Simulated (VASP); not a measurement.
Write the native input for VASP 6.6.1 that does the following.

| Property | Result |
| --- | --- |
| Task | single point |
| Functional | PBE |
| Potentials or basis | VASP PAW PBE potentials, release 64 (Al, N) |
| Cutoff | 600 eV |
| k mesh | 2 × 2 × 3 |
| Occupations | fermi-dirac, width 0.01 eV |
| Spin | no spin polarisation |
| Dipole correction | no |
| Further INCAR settings | ALGO = Normal; EDIFF = 1e-06; NBANDS = 46 |

The structure of AlN lies in POSCAR:

```
AlN
1.0
    6.2604124050      0.0000000574      0.0000000000
   -3.1302062522      5.4216761513      0.0000000000
    0.0000000000      0.0000000000      5.0180581700
Al N
8 8
Direct
    0.3333333333      0.1666666667      0.4992348500
    0.1666666667      0.3333333333      0.9992348500
    0.3333333333      0.6666666667      0.4992348500
    0.1666666667      0.8333333333      0.9992348500
    0.8333333333      0.1666666667      0.4992348500
    0.6666666667      0.3333333333      0.9992348500
    0.8333333333      0.6666666667      0.4992348500
    0.6666666667      0.8333333333      0.9992348500
    0.3333333333      0.1666666667      0.8807651500
    0.1666666667      0.3333333333      0.3807651500
    0.3333333333      0.6666666667      0.8807651500
    0.1666666667      0.8333333333      0.3807651500
    0.8333333333      0.1666666667      0.8807651500
    0.6666666667      0.3333333333      0.3807651500
    0.8333333333      0.6666666667      0.8807651500
    0.6666666667      0.8333333333      0.3807651500
```

One way to write it, as run:

INCAR

```
ALGO = Normal
EDIFF = 1E-6
ENCUT = 600
GGA = PE
GGA_COMPAT = False
ISIF = 2
ISMEAR = -1
LASPH = True
LCHARG = True
LELF = True
LREAL = False
LVHAR = True
LWAVE = False
NBANDS = 46
NELM = 120
PREC = Accurate
SIGMA = 0.01
```

KPOINTS

```
k-points
0
Gamma
  2 2 3
```

Potentials or basis: VASP PAW PBE potentials, release 64 (Al, N).

The run is started by

```console
$ cat potpaw_PBE.64/Al/POTCAR potpaw_PBE.64/N/POTCAR > POTCAR
$ mpirun -np 1 vasp_std > vasp.out
```

Results of the run:

| Item | Value |
| --- | --- |
| Pressure | -0.4 GPa |
| Largest force | 0.015 eV/Å |
| Band gap on the k mesh | 4.04 eV |

Caveat: the k points lie up to 0.58 Å⁻¹ apart.

It took 64 s on 1 thread of Intel(R) Xeon(R) Processor (Emerald Rapids), with other jobs on the host, peak memory 0.3 GiB.
